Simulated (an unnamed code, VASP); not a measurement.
**Bi3B in VASP and in the unnamed code**

```
B Bi
1.0
     8.68709    0.00000    0.00000
    -4.34355    7.52324    0.00000
     0.00000    0.00000    3.56388
B Bi
2 6
Direct
  0.33333 0.66667 0.25000
  0.66667 0.33333 0.75000
  0.79144 0.58287 0.25000
  0.20856 0.79144 0.75000
  0.41713 0.20856 0.25000
  0.20856 0.41713 0.75000
  0.79144 0.20856 0.25000
  0.58287 0.79144 0.75000
```

Alike in both runs: functional PBE; k mesh 3 × 3 × 4; occupations gaussian, width 0.1 eV; no spin polarisation.

The unnamed code relaxed the structure, and its values are those at the end. VASP's run is a single point on that final structure, the one shown.

```csv
,VASP,unnamed code
version,VASP 6.6.1,unnamed code
potentials or method,"VASP PAW PBE potentials, release 64 (B, Bi_d)","scalar-relativistic, plane waves, PAW"
plane-wave cutoff (eV),520,420
valence electrons in the cell,96,96
```

The unnamed code gave:

```
gap on the k mesh at the Fermi level (eV) : none
pressure (GPa)                            : -0.1
rms of the force components (eV/Å)        : 0.018
```

Problem. What did VASP give for the same quantities?

Solution. gap on the k mesh at the Fermi level (eV): none; pressure (GPa): -0.2; rms of the force components (eV/Å): 0.016.

A gap of «none» marks a metal or a gap that the smearing closes.

The k mesh is coarse, so the values compare programs but aren't converged. Neither program's run includes spin-orbit coupling.

Run times:

- unnamed code: 109 s of wall time on 1 thread of an Arm Neoverse V2, started by `dft run input.yaml --threads 1 --pin off --max-ram 2560MiB --backend cpu --events-out ev --progress --plain --runs-dir out`.

Each run was timed once on a host shared with other jobs, which can slow it. The unnamed code's time covers its whole relaxation, of 18 steps. The unnamed code was a development build.
